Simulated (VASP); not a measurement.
# P (P1) in VASP: relaxation of cell and atoms with PBE

Aim: the relaxation of cell and atoms of P with PBE.

All numbers are computed with VASP 6.6.1; they aren't measurements. Logs are shortened: lines on timing, memory, paths and dates and some standing lists are left out, and cuts for length are marked.

### Step 1. The cell of the first run

The typed cell holds 12 atoms: a = 5.601 Å, b = 5.573 Å, c = 8.406 Å, α = 96.77°, β = 95.18°, γ = 111.90°.

### Step 2. Relaxation of cell and atoms, PBE

INCAR

```
PREC = Accurate ; ENCUT = 600
EDIFF = 1E-6 ; ISMEAR = 0
SIGMA = 0.1 ; LREAL = F
LASPH = T ; NELM = 60
ALGO = Normal ; ISIF = 3
LWAVE = F ; LCHARG = F
GGA = PE ; IBRION = 2
NSW = 80 ; EDIFFG = -0.025
```

KPOINTS

```
regular mesh
0
Gamma
  4 4 2
```

POSCAR

```
P
1.0
    4.6377242461      2.6989931382      1.6065925863
   -4.6205133838      2.7185143462      1.5226948563
    0.0682334486     -5.4836793105      6.3711133032
P
12
Direct
    0.9860134993      0.8031425954      0.4930366697
    0.4673275164      0.2978729618      1.0004924162
    0.8562487366      0.3287575045      0.1448810736
    0.3567151659      0.8321120420      0.6463642598
    0.0494309265      0.7435526003      0.2328467012
    0.5456235975      0.2407199249      0.7329067442
    0.5160147263      0.7078836011      0.0047848542
    0.0289679174      0.2243087456      0.5126282360
    0.6456167448      0.1630026493      0.3531807606
    0.1424487662      0.6537107064      0.8489454439
    0.4436310557      0.7602111706      0.2637296655
    0.9619613472      0.2447254980      0.7662031751
```

Potentials or basis: VASP PAW PBE potentials, release 64 (P).

Run with:

```bash
cat potpaw_PBE.64/P/POTCAR > POTCAR
mpirun -np 1 vasp_std > vasp.out
```

OUTCAR:

```text
PREC = Accurate
   ENCUT = 600
   EDIFF = 1E-6
   ISMEAR = 0
   LREAL = F
   LASPH = T
   NELM = 60
   ISIF = 3
   GGA = PE
   IBRION = 2
   NSW = 80
   EDIFFG = -0.025

 ion  position               nearest neighbor table
   1  0.986  0.803  0.493-   8 2.25   5 2.25   4 2.28
   2  0.467  0.298  0.000-   7 2.19   3 2.33   6 2.34
   3  0.856  0.329  0.145-   5 2.16   9 2.29   2 2.33
   4  0.357  0.832  0.646-   6 2.12  10 2.28   1 2.28
   5  0.049  0.744  0.233-   3 2.16  11 2.17   1 2.25
   6  0.546  0.241  0.733-   4 2.12  12 2.31   2 2.34
   7  0.516  0.708  0.005-   2 2.19  11 2.26  10 2.26
   8  0.029  0.224  0.513-  12 2.19   1 2.25   9 2.31
   9  0.646  0.163  0.353-  11 2.11   3 2.29   8 2.31
  10  0.142  0.654  0.849-  12 2.12   7 2.26   4 2.28
  11  0.444  0.760  0.264-   9 2.11   5 2.17   7 2.26
  12  0.962  0.245  0.766-  10 2.12   8 2.19   6 2.31

  LATTYP: Found a triclinic cell.
 ALAT       =    12.3533546115
 B/A-ratio  =     1.3951726548
 C/A-ratio  =     0.5064508249
 COS(alpha) =     0.0017603428
 COS(beta)  =     0.6353140927
 COS(gamma) =     0.7522041629

  Lattice vectors:

 A1 = (  -4.7231685570,  -2.6328213121, -11.1069933321)
 A2 = (  -4.7741911433,   8.2683654828, -14.3488191927)
 A3 = (  -0.0172108623,  -5.4175074844,  -3.1292874426)

Analysis of symmetry for initial positions (statically):
=====================================================================
 Subroutine PRICEL returns:
 Original cell was already a primitive cell.

 Routine SETGRP: Setting up the symmetry group for a
 triclinic supercell.

 Subroutine GETGRP returns: Found  1 space group operations
 (whereof  1 operations were pure point group operations)
 out of a pool of  2 trial point group operations.

The static configuration has the point symmetry C_1 .

Analysis of symmetry for dynamics (positions and initial velocities):
=====================================================================
 Subroutine PRICEL returns:
 Original cell was already a primitive cell.

 Routine SETGRP: Setting up the symmetry group for a
 triclinic supercell.

 Subroutine GETGRP returns: Found  1 space group operations
 (whereof  1 operations were pure point group operations)
 out of a pool of  2 trial point group operations.

The dynamic configuration has the point symmetry C_1 .

 Subroutine INISYM returns: Found  1 space group operations
 (whereof  1 operations are pure point group operations),
 and found     1 'primitive' translations

----------------------------------------------------------------------------------------

                                     Primitive cell

  volume of cell :     239.1918

  direct lattice vectors                    reciprocal lattice vectors
     4.637724246  2.698993138  1.606592586     0.107319435  0.123506358  0.105153754
    -4.620513384  2.718514346  1.522694856    -0.108722896  0.123072105  0.107093762
     0.068233449 -5.483679311  6.371113303    -0.001077804 -0.060558593  0.104846611

  length of vectors
     5.601266810  5.572976207  8.406335665     0.194495742  0.196052251  0.121083924

  position of ions in fractional coordinates (direct lattice)
     0.986013499  0.803142595  0.493036670
     0.467327516  0.297872962  0.000492416
     0.856248737  0.328757504  0.144881074
     0.356715166  0.832112042  0.646364260
     0.049430927  0.743552600  0.232846701
     0.545623597  0.240719925  0.732906744
     0.516014726  0.707883601  0.004784854
     0.028967917  0.224308746  0.512628236
     0.645616745  0.163002649  0.353180761
     0.142448766  0.653710706  0.848945444
     0.443631056  0.760211171  0.263729666
     0.961961347  0.244725498  0.766203175

  ion indices of the primitive-cell ions
   primitive index   ion index
                 1           1
                 2           2
                 3           3
                 4           4
                 5           5
                 6           6
                 7           7
                 8           8
                 9           9
                10          10
                11          11
                12          12

----------------------------------------------------------------------------------------

 KPOINTS: regular mesh

Automatic generation of k-mesh.
 Grid dimensions read from file:
 generate k-points for:    4    4    2

 Generating k-lattice:

  Cartesian coordinates                     Fractional coordinates (reciprocal lattice)
     0.026829859  0.030876589  0.026288439     0.250000000  0.000000000  0.000000000
    -0.027180724  0.030768026  0.026773441     0.000000000  0.250000000  0.000000000
    -0.000538902 -0.030279297  0.052423305     0.000000000  0.000000000  0.500000000

  Length of vectors
     0.048623935  0.049013063  0.060541962

  Shift w.r.t. Gamma in fractional coordinates (k-lattice)
     0.000000000  0.000000000  0.000000000

 Subroutine IBZKPT returns following result:
 ===========================================

 Found     20 irreducible k-points:

 Following reciprocal coordinates:
            Coordinates               Weight
  0.000000  0.000000  0.000000      1.000000
  0.250000 -0.000000 -0.000000      2.000000
  0.500000 -0.000000 -0.000000      1.000000
  0.000000  0.250000 -0.000000      2.000000
  0.250000  0.250000 -0.000000      2.000000
  0.500000  0.250000 -0.000000      2.000000
[... 12 lines left out ...]
  0.250000  0.500000  0.500000      2.000000
  0.500000  0.500000  0.500000      1.000000
   k-points           NKPTS =     20   k-points in BZ     NKDIM =     20   number of bands    NBANDS=     37
   number of dos      NEDOS =    301   number of ions     NIONS =     12
   total plane-waves  NPLWV = 161280
   dimension x,y,z NGX =    48 NGY =   48 NGZ =   70
   dimension x,y,z NGXF=    96 NGYF=   96 NGZF=  140
   ions per type =              12
   NGX,Y,Z   is equivalent  to a cutoff of  14.25, 14.32, 13.84 a.u.
   NGXF,Y,Z  is equivalent  to a cutoff of  28.49, 28.64, 27.69 a.u.
 SYSTEM =  unknown system
   PREC   = accura    normal or accurate (medium, high low for compatibility)
   ISTART =      0    job   : 0-new  1-cont  2-samecut
   ICHARG =      2    charge: 1-file 2-atom 10-const
   ISPIN  =      1    spin polarized calculation?
   LNONCOLLINEAR =      F non collinear calculations
   LSORBIT =      F    spin-orbit coupling
   LASPH  =      T    aspherical Exc in radial PAW
   ENCUT  =  600.0 eV  44.10 Ry    6.64 a.u.  11.19 11.13 16.79*2*pi/ulx,y,z
   NELM   =     60;   NELMIN=  2; NELMDL= -5     # of ELM steps
   EDIFF  = 0.1E-05   stopping-criterion for ELM
   LREAL  =      F    real-space projection
   EDIFFG = -.3E-01   stopping-criterion for IOM
   NSW    =     80    number of steps for IOM
   IBRION =      2    ionic relax: 0-MD 1-quasi-New 2-CG
   NFREE  =      1    steps in history (QN), initial steepest desc. (CG)
   ISIF   =      3    stress and relaxation
   ISYM   =      2    0-nonsym 1-usesym 2-fastsym
   POTIM  = 0.5000    time-step for ionic-motion
   TEBEG  =    0.0;   TEEND  =   0.0 temperature during run
   PSTRESS=    0.0 pullay stress
   NELECT =      60.0000    total number of electrons
   NUPDOWN=      -1.0000    fix difference up-down
   EMIN   =  10.00;   EMAX   =-10.00  energy-range for DOS
   EFERMI =   0.00;   METHOD = LEGACY
   ISMEAR =     0;   SIGMA  =   0.10  broadening in eV -4-tet -1-fermi 0-gaus
   EFERMI_NEDOS =   21; number of points for ismear=-14 and -15
   IALGO  =     38    algorithm
   IMIX   =      4    mixing-type and parameters
     AMIX     =   0.40;   BMIX     =  1.00
     AMIX_MAG =   1.60;   BMIX_MAG =  1.00
  volume/ion in A,a.u.               =      19.93       134.51
  Fermi-wavevector in a.u.,A,eV,Ry     =   1.032468  1.951081 14.503667  1.065989
  Thomas-Fermi vector in A             =   2.166667
   LORBIT       =      0    0 simple, 1 ext, 2 COOP (PROOUT), +10 PAW based schemes
   GGA     = PE    functional components
   LHFCALC =     F    Hartree Fock is set to
   AEXX    =    0.0000 exact exchange contribution
   IVDW    =     0    specifies the selected vdW correction
   LEPSILON=     F    determine dielectric tensor
   LRPA    =     F    only Hartree local field effects (RPA)
 conjugate gradient relaxation of ions
 non-spin polarized calculation
 Gauss-broadening in eV      SIGMA  =   0.10
  energy-cutoff  :      600.00
  volume of cell :      239.19
 maximum number of plane-waves:      8001
 NGX is ok and might be reduce to    48

--------------------------------------- Ionic step        1  -------------------------------------------

 number of electron      59.9999999 magnetization

 Free energy of the ion-electron system (eV)
  ---------------------------------------------------
  ext. energy  EPLUGINS =         0.00000000
  ---------------------------------------------------
  free energy    TOTEN  =       -63.52312806 eV

  energy without entropy =      -63.52027705  energy(sigma->0) =      -63.52170256

------------------------ aborting loop because EDIFF is reached ----------------------------------------

  FORCE on cell =-STRESS in cart. coord.  units (eV):
  Direction    XX          YY          ZZ          XY          YZ          ZX
  --------------------------------------------------------------------------------------
  -------------------------------------------------------------------------------------
  Total        2.6244636      1.3583779      3.6512590     -2.3845832      4.3650312     -5.7358296
  in kB       17.5794296      9.0988152     24.4572075    -15.9726397     29.2382636    -38.4202746
  external PRESSURE =      17.0451507 kB  Pullay stress =       0.0000000 kB
[... 119 lines left out ...]
  FREE ENERGIE OF THE ION-ELECTRON SYSTEM (eV)
  ---------------------------------------------------
  free  energy   TOTEN  =       -63.9604189455 eV

  energy  without entropy=      -63.9604163125  energy(sigma->0) =      -63.96041763

[... ionic steps 4 to 15 ...]

--------------------------------------- Ionic step       16  -------------------------------------------

 number of electron      59.9999999 magnetization

------------------------ aborting loop because EDIFF is reached ----------------------------------------

  FORCE on cell =-STRESS in cart. coord.  units (eV):
  Direction    XX          YY          ZZ          XY          YZ          ZX
  --------------------------------------------------------------------------------------
  -------------------------------------------------------------------------------------
  Total        0.1150796     -0.0443109      0.0540750      0.0184274      0.0285133     -0.0386829
  in kB        0.7729710     -0.2976293      0.3632132      0.1237741      0.1915193     -0.2598266
  external PRESSURE =       0.2795183 kB  Pullay stress =       0.0000000 kB
[... 77 lines left out ...]
  energy  without entropy=      -64.0693290995  energy(sigma->0) =      -64.06932939

--------------------------------------- Ionic step       18  -------------------------------------------

 number of electron      59.9999998 magnetization

 Free energy of the ion-electron system (eV)
  ---------------------------------------------------
  ext. energy  EPLUGINS =         0.00000000
  ---------------------------------------------------
  free energy    TOTEN  =       -64.06950621 eV

  energy without entropy =      -64.06950572  energy(sigma->0) =      -64.06950597

 E-fermi :   5.8732     XC(G=0):  -9.5994

 val. band max:        5.5739236952   @ k =   0.5000   0.5000  -0.0000
 cond. band min:       6.1814390621   @ k =   0.5000   0.5000  -0.0000
 fundamental gap:      0.6075153669
 Fermi energy:         5.8731785211

 k-point     1 :       0.0000    0.0000    0.0000
  band No.  band energies     occupation
      1      -9.5560      2.00000
      2      -8.0936      2.00000
      3      -7.6847      2.00000
      4      -6.4479      2.00000
      5      -5.9543      2.00000
      6      -5.3067      2.00000
[... 828 lines left out ...]
  FREE ENERGIE OF THE ION-ELECTRON SYSTEM (eV)
  ---------------------------------------------------
  free  energy   TOTEN  =       -64.0695062115 eV

  energy  without entropy=      -64.0695057205  energy(sigma->0) =      -64.06950597

 reached required accuracy - stopping structural energy minimisation
```

Run time: 71 min. Hardware: 1 thread of Intel Xeon 8259CL, shared host; peak memory 0.49 GiB.

What came out:

```yaml
Free_energy: -64.0695 eV
Relaxed_volume: 19.89 Å³/atom
Relaxed_cell: a = 5.585 Å, b = 5.615 Å, c = 8.351 Å, α = 95.53°, β = 95.53°, γ = 112.26°
Space_group_after_relaxing_to_0.1_Å: R-3 (No. 148)
Energy_gained_by_relaxing: 45.5 meV/atom
Ionic_steps: 18
Pressure_after_relaxing: 0.0 GPa
Largest_force_after_relaxing: 0.018 eV/Å
Band_gap_on_the_k_mesh: 0.61 eV
```

Forces on the atoms (eV/Å):
```
P   -0.006  0.006  0.007
P   -0.015 -0.008  0.004
P   -0.003  0.005  0.002
P   -0.009  0.013  0.000
P    0.007 -0.004 -0.008
P    0.008 -0.003  0.005
P   -0.008  0.003  0.011
P    0.006  0.013 -0.008
P    0.016 -0.006 -0.007
P    0.015 -0.007 -0.006
P    0.003 -0.015 -0.005
P   -0.014  0.002  0.004
```

The path:
```
step  energy change (eV)  largest force (eV/Å)  pressure (GPa)  volume (Å³)
   1              0.0000                1.9203            1.70       239.19
   2             -0.2741                0.7558           -1.89       246.38
   3             -0.4373                0.7314           -0.96       243.48
   4             -0.5091                0.3345           -0.02       240.23
   5             -0.5105                0.3928            0.14       239.73
   6             -0.5256                0.2554           -0.08       239.85
   7             -0.5284                0.2060           -0.22       239.93
   8             -0.5380                0.1353           -0.05       239.01
   9             -0.5386                0.1577            0.00       238.74
  10             -0.5433                0.0679            0.09       238.26
  11             -0.5434                0.0596            0.10       238.18
  12             -0.5443                0.0446           -0.06       238.61
  13             -0.5443                0.0524           -0.12       238.74
  14             -0.5450                0.0354           -0.06       238.64
  15             -0.5455                0.0487            0.04       238.47
  16             -0.5461                0.0288            0.03       238.53
  17             -0.5462                0.0325            0.02       238.57
  18             -0.5464                0.0181           -0.03       238.71
```

Final structure:
```
P
1.0
     4.64076    2.68107    1.57203
    -4.65865    2.70165    1.58776
     0.00125   -5.40917    6.36257
P
12
Direct
  0.97239 0.79035 0.49509
  0.47335 0.29063 0.99531
  0.84818 0.32781 0.14407
  0.34646 0.82575 0.64417
  0.05049 0.75599 0.23634
  0.54970 0.25399 0.73628
  0.52693 0.70861 0.00430
  0.02687 0.20871 0.50511
  0.65329 0.17458 0.35596
  0.15204 0.67261 0.85616
  0.45067 0.74670 0.26336
  0.94964 0.24425 0.76384
```
